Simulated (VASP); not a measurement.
# BiPt3 in VASP: further runs, part 2 of 2

VASP 6.6.1.

## (4) Single point, PBE (atoms moved at random)

Input file INCAR:

```
SYSTEM = BiPt3
  PREC = Accurate
  ENCUT = 520
  EDIFF = 1E-6
  ISMEAR = -1
  SIGMA = 0.05
  LREAL = .False.
  LASPH = .True.
  NELM = 100
  ALGO = Fast
  ISIF = 2
  LWAVE = .False.
  LCHARG = .False.
  GGA = PE
  NBANDS = 30
```

Input file KPOINTS:

```
regular mesh
0
Gamma
  7 7 7
  0 0 0
```

Input file POSCAR:

```
BiPt3
1.0
    4.1864950000      0.0000000000      0.0000000000
    0.0000000000      4.1864950000      0.0000000000
    0.0000000000      0.0000000000      4.1864950000
Bi Pt
1 3
Direct
    0.0056730000      0.0052450000     -0.0063450000
    0.4992390000      0.5073540000      0.0079490000
    0.4913290000      0.0051200000      0.4986350000
   -0.0041950000      0.4978480000      0.5059330000
```

Potentials or basis: VASP PAW PBE potentials, release 64 (Bi_d, Pt).

The run is started by

```
$ cat potpaw_PBE.64/Bi_d/POTCAR potpaw_PBE.64/Pt/POTCAR > POTCAR
$ mpirun -np 1 vasp_std > vasp.out
```

OUTCAR:

```text
SYSTEM = BiPt3
   PREC = Accurate
   ENCUT = 520
   EDIFF = 1E-6
   ISMEAR = -1
   LREAL = .False.
   LASPH = .True.
   NELM = 100
   ISIF = 2
   GGA = PE

 ion  position               nearest neighbor table
   1  0.006  0.005  0.994-   4 2.90   3 2.90   3 2.93   2 2.94   4 2.95   2 2.95   2 2.97   4 2.98
                             2 2.99   3 2.99   3 3.02   4 3.02
   2  0.499  0.507  0.008-   3 2.93   1 2.94   3 2.94   4 2.94   1 2.95   4 2.96   4 2.96   1 2.97
                             4 2.98   3 2.98   1 2.99   3 2.99
   3  0.491  0.005  0.499-   1 2.90   4 2.93   2 2.93   1 2.93   2 2.94   4 2.95   4 2.97   2 2.98
                             1 2.99   2 2.99   4 3.00   1 3.02
   4  0.996  0.498  0.506-   1 2.90   3 2.93   2 2.94   1 2.95   3 2.95   2 2.96   2 2.96   3 2.97
                             1 2.98   2 2.98   3 3.00   1 3.02

  LATTYP: Found a simple cubic cell.
 ALAT       =     4.1864950000

  Lattice vectors:

 A1 = (   4.1864950000,   0.0000000000,   0.0000000000)
 A2 = (   0.0000000000,   4.1864950000,   0.0000000000)
 A3 = (   0.0000000000,   0.0000000000,   4.1864950000)

Analysis of symmetry for initial positions (statically):
=====================================================================
 Subroutine PRICEL returns:
 Original cell was already a primitive cell.

 Routine SETGRP: Setting up the symmetry group for a
 simple cubic supercell.

 Subroutine GETGRP returns: Found  1 space group operations
 (whereof  1 operations were pure point group operations)
 out of a pool of 48 trial point group operations.

The static configuration has the point symmetry C_1 .

Analysis of symmetry for dynamics (positions and initial velocities):
=====================================================================
 Subroutine PRICEL returns:
 Original cell was already a primitive cell.

 Routine SETGRP: Setting up the symmetry group for a
 simple cubic supercell.

 Subroutine GETGRP returns: Found  1 space group operations
 (whereof  1 operations were pure point group operations)
 out of a pool of 48 trial point group operations.

The dynamic configuration has the point symmetry C_1 .

 Subroutine INISYM returns: Found  1 space group operations
 (whereof  1 operations are pure point group operations),
 and found     1 'primitive' translations

----------------------------------------------------------------------------------------

                                     Primitive cell

  volume of cell :      73.3756

  direct lattice vectors                    reciprocal lattice vectors
     4.186495000  0.000000000  0.000000000     0.238863297  0.000000000  0.000000000
     0.000000000  4.186495000  0.000000000     0.000000000  0.238863297  0.000000000
     0.000000000  0.000000000  4.186495000     0.000000000  0.000000000  0.238863297

  length of vectors
     4.186495000  4.186495000  4.186495000     0.238863297  0.238863297  0.238863297

  position of ions in fractional coordinates (direct lattice)
     0.005673000  0.005245000  0.993655000
     0.499239000  0.507354000  0.007949000
     0.491329000  0.005120000  0.498635000
     0.995805000  0.497848000  0.505933000

  ion indices of the primitive-cell ions
   primitive index   ion index
                 1           1
                 2           2
                 3           3
                 4           4

----------------------------------------------------------------------------------------

 KPOINTS: regular mesh

Automatic generation of k-mesh.
 Grid dimensions read from file:
 generate k-points for:    7    7    7

 Generating k-lattice:

  Cartesian coordinates                     Fractional coordinates (reciprocal lattice)
     0.034123328  0.000000000  0.000000000     0.142857143  0.000000000  0.000000000
     0.000000000  0.034123328  0.000000000     0.000000000  0.142857143  0.000000000
     0.000000000  0.000000000  0.034123328     0.000000000  0.000000000  0.142857143

  Length of vectors
     0.034123328  0.034123328  0.034123328

  Shift w.r.t. Gamma in fractional coordinates (k-lattice)
     0.000000000  0.000000000  0.000000000

 Subroutine IBZKPT returns following result:
 ===========================================

 Found    172 irreducible k-points:

 Following reciprocal coordinates:
            Coordinates               Weight
  0.000000  0.000000  0.000000      1.000000
  0.142857  0.000000  0.000000      2.000000
  0.000000  0.142857  0.000000      2.000000
  0.000000  0.000000  0.142857      2.000000
  0.285714  0.000000  0.000000      2.000000
  0.000000  0.285714  0.000000      2.000000
[... 16 lines left out ...]
  0.000000 -0.285714  0.142857      2.000000
 -0.142857  0.000000  0.285714      2.000000
 [... further k-points ...]
   k-points           NKPTS =    172   k-points in BZ     NKDIM =    172   number of bands    NBANDS=     30
   number of dos      NEDOS =    301   number of ions     NIONS =      4
   total plane-waves  NPLWV =  32768
   dimension x,y,z NGX =    32 NGY =   32 NGZ =   32
   dimension x,y,z NGXF=    64 NGYF=   64 NGZF=   64
   ions per type =               1   3
   NGX,Y,Z   is equivalent  to a cutoff of  12.71, 12.71, 12.71 a.u.
   NGXF,Y,Z  is equivalent  to a cutoff of  25.41, 25.41, 25.41 a.u.
 SYSTEM =  BiPt3
   PREC   = accura    normal or accurate (medium, high low for compatibility)
   ISTART =      0    job   : 0-new  1-cont  2-samecut
   ICHARG =      2    charge: 1-file 2-atom 10-const
   ISPIN  =      1    spin polarized calculation?
   LNONCOLLINEAR =      F non collinear calculations
   LSORBIT =      F    spin-orbit coupling
   LASPH  =      T    aspherical Exc in radial PAW
   ENCUT  =  520.0 eV  38.22 Ry    6.18 a.u.   7.78  7.78  7.78*2*pi/ulx,y,z
   NELM   =    100;   NELMIN=  2; NELMDL= -5     # of ELM steps
   EDIFF  = 0.1E-05   stopping-criterion for ELM
   LREAL  =      F    real-space projection
   EDIFFG = 0.1E-04   stopping-criterion for IOM
   NSW    =      0    number of steps for IOM
   IBRION =     -1    ionic relax: 0-MD 1-quasi-New 2-CG
   NFREE  =      0    steps in history (QN), initial steepest desc. (CG)
   ISIF   =      2    stress and relaxation
   ISYM   =      2    0-nonsym 1-usesym 2-fastsym
   POTIM  = 0.5000    time-step for ionic-motion
   TEBEG  =    0.0;   TEEND  =   0.0 temperature during run
   PSTRESS=    0.0 pullay stress
   NELECT =      45.0000    total number of electrons
   NUPDOWN=      -1.0000    fix difference up-down
   EMIN   =  10.00;   EMAX   =-10.00  energy-range for DOS
   EFERMI =   0.00;   METHOD = LEGACY
   ISMEAR =    -1;   SIGMA  =   0.05  broadening in eV -4-tet -1-fermi 0-gaus
   EFERMI_NEDOS =   21; number of points for ismear=-14 and -15
   IALGO  =     68    algorithm
   IMIX   =      4    mixing-type and parameters
     AMIX     =   0.40;   BMIX     =  1.00
     AMIX_MAG =   1.60;   BMIX_MAG =  1.00
  volume/ion in A,a.u.               =      18.34       123.79
  Fermi-wavevector in a.u.,A,eV,Ry     =   1.390897  2.628415 26.321770  1.934596
  Thomas-Fermi vector in A             =   2.514788
   LORBIT       =      0    0 simple, 1 ext, 2 COOP (PROOUT), +10 PAW based schemes
   GGA     = PE    functional components
   LHFCALC =     F    Hartree Fock is set to
   AEXX    =    0.0000 exact exchange contribution
   IVDW    =     0    specifies the selected vdW correction
   LEPSILON=     F    determine dielectric tensor
   LRPA    =     F    only Hartree local field effects (RPA)
 non-spin polarized calculation
 RMM-DIIS sequential band-by-band and
  energy-cutoff  :      520.00
  volume of cell :       73.38
 maximum number of plane-waves:      1991
   NGX = 15   NGY = 15   NGZ = 15

 number of electron      45.0000004 magnetization

 Free energy of the ion-electron system (eV)
  ---------------------------------------------------
  ext. energy  EPLUGINS =         0.00000000
  ---------------------------------------------------
  free energy    TOTEN  =       -22.05582162 eV

  energy without entropy =      -22.01929503  energy(sigma->0) =      -22.03755833

 E-fermi :  10.3625     XC(G=0): -12.5053

 val. band max:       10.3538017501   @ k =  -0.4286   0.4286   0.2857
 cond. band min:      10.3820549325   @ k =  -0.4286  -0.4286   0.2857
 fundamental gap:      0.0282531824
 Fermi energy:        10.3624643231

 k-point     1 :       0.0000    0.0000    0.0000
  band No.  band energies     occupation
      1     -12.9254      2.00000
      2     -12.9252      2.00000
      3     -12.9107      2.00000
      4     -12.9105      2.00000
      5     -12.9099      2.00000
      6      -2.8559      2.00000
[... 781 lines left out ...]
     29      17.1976      0.00000
     30      17.8480      0.00000

 [... further k-points ...]
[... 5 lines left out ...]
  --------------------------------------------------------------------------------------
  -------------------------------------------------------------------------------------
  Total       -0.5459581     -0.5194249     -0.4997067     -0.0324529     -0.0182834     -0.0259845
  in kB      -11.9211503    -11.3417894    -10.9112379     -0.7086184     -0.3992226     -0.5673781
  external PRESSURE =     -11.3913925 kB  Pullay stress =       0.0000000 kB

 VOLUME and BASIS-vectors are now :
 -----------------------------------------------------------------------------
  energy-cutoff  :      520.00
  volume of cell :       73.38
      direct lattice vectors                 reciprocal lattice vectors
     4.186495000  0.000000000  0.000000000     0.238863297  0.000000000  0.000000000
     0.000000000  4.186495000  0.000000000     0.000000000  0.238863297  0.000000000
     0.000000000  0.000000000  4.186495000     0.000000000  0.000000000  0.238863297

 POSITION                                       TOTAL-FORCE (eV/Angst)
 -----------------------------------------------------------------------------------
      0.02375      0.02196      4.15993        -0.162565     -0.060574      0.092733
      2.09006      2.12403      0.03328         0.064442     -0.013988     -0.015472
      2.05695      0.02143      2.08753         0.182891     -0.054461      0.014747
      4.16893      2.08424      2.11809        -0.084768      0.129024     -0.092008
 -----------------------------------------------------------------------------------
    total drift:                                0.000395      0.000264     -0.000285

  FREE ENERGIE OF THE ION-ELECTRON SYSTEM (eV)
  ---------------------------------------------------
  free  energy   TOTEN  =       -22.0558216246 eV

  energy  without entropy=      -22.0192950256  energy(sigma->0) =      -22.03755833
```

stdout:

```text
POSCAR found type information on POSCAR BiPt
 POSCAR found :  2 types and       4 ions
 scaLAPACK will be used
 LDA part: xc-table for (Slater+PW92), standard interpolation
 POSCAR, INCAR and KPOINTS ok, starting setup
 FFT: planning ... GRIDC
 FFT: planning ... GRID_SOFT
 FFT: planning ... GRID
 WAVECAR not read
 entering main loop
```

It took 1.8 min on 1 thread of Intel Xeon 6975P-C (Granite Rapids), shared host; peak memory 0.43 GiB.

Results:

| Item | Value |
| --- | --- |
| Free energy | -22.0558 eV |
| Pressure | -1.1 GPa |
| Largest force | 0.197 eV/Å |

Forces in eV/Å, atoms in the order of the input:
```
Bi  -0.163 -0.061  0.093
Pt   0.064 -0.014 -0.015
Pt   0.183 -0.054  0.015
Pt  -0.085  0.129 -0.092
```

Levels at points of the mesh, in eV from the Fermi level:
```tsv
k point	band 18	band 19	band 20	band 21	band 22	band 23	band 24	band 25	band 26	band 27
(0.00, 0.00, 0.00)	-1.86	-1.23	-1.22	-0.80	-0.55	-0.11	-0.11	-0.10	5.07	5.08
```

Caveat: the cell differs from its parent crystal (atoms moved at random); spin-orbit coupling is left out, which moves the levels of the heavy elements.

## (5) The runs side by side

| cell | gap on the mesh (eV) | pressure (GPa) |
| --- | --- | --- |
| a = 4.242 Å, 4 atoms | none | -6.8 |
| a = 4.269 Å, 4 atoms | none | -9.1 |
| a = 4.186 Å, 4 atoms | none | -1.1 |

Alike in all rows: task single point; level PBE; potentials or basis VASP PAW PBE potentials, release 64 (Bi_d, Pt); no spin polarisation; k mesh 7 × 7 × 7; cutoff (eV) 520; smearing fermi-dirac 0.05 eV.

Caveats: spin-orbit coupling is left out, which moves the levels of the heavy elements.

Total energies depend on the potentials used, so only differences within one code and one set of settings carry meaning.
